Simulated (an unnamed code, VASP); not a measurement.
**One calculation of KI, two programs**

```
K I
1.0
    -2.66257    2.66257    3.77023
     2.66257   -2.66257    3.77023
     2.66257    2.66257   -3.77023
K I
1 1
Direct
  0.25000 0.75000 0.50000
  0.00000 0.00000 0.00000
```

Alike in both runs: task relaxation of cell and atoms; functional PBE; k mesh 6 × 6 × 6; occupations gaussian, width 0.02 eV; no spin polarisation.

```csv
,VASP,unnamed code
version,VASP 6.6.1,unnamed code
potentials or method,"VASP PAW PBE potentials, release 64 (K_sv, I), cutoff 600 eV","scalar-relativistic, plane waves, PAW"
valence electrons in the cell,16,26
```

VASP gave:

| Quantity | Value |
| --- | --- |
| gap on the k mesh at the Fermi level, each at its own relaxed structure (eV) | 3.89 |
| relaxed volume (Å³/atom) | 63.82 |
| relaxed cell length with the largest relative difference (Å) | 5.653 |

Task: Estimate the unnamed code's values.

Result: gap on the k mesh at the Fermi level, each at its own relaxed structure (eV): 3.89; relaxed volume (Å³/atom): 63.84; relaxed cell length with the largest relative difference (Å): 5.653.

VASP's potentials hold 16 valence electrons a cell and the unnamed code's 26, so a difference there can come from the potentials and not from the codes.

Spin-orbit coupling is off throughout. Noted on VASP's run: the volume moved by over 15 %.

Cost of the runs:

|  | VASP | unnamed code |
| --- | --- | --- |
| wall time | not given | 37 s |
| run on | 1 core | 1 thread |
| processor | virtual AMD Turin | not recorded |
| launch command | `mpirun -np 1 vasp_std > vasp.out` | `dft run input.yaml --threads 1 --pin off --max-ram 1331MiB --backend cpu --events-out ev --progress --plain --runs-dir out` |

Each run was timed once on a shared host, so it is rough. The unnamed code's time covers its whole relaxation, of 5 steps. The unnamed code was a development build. These times show the scale of the cost.
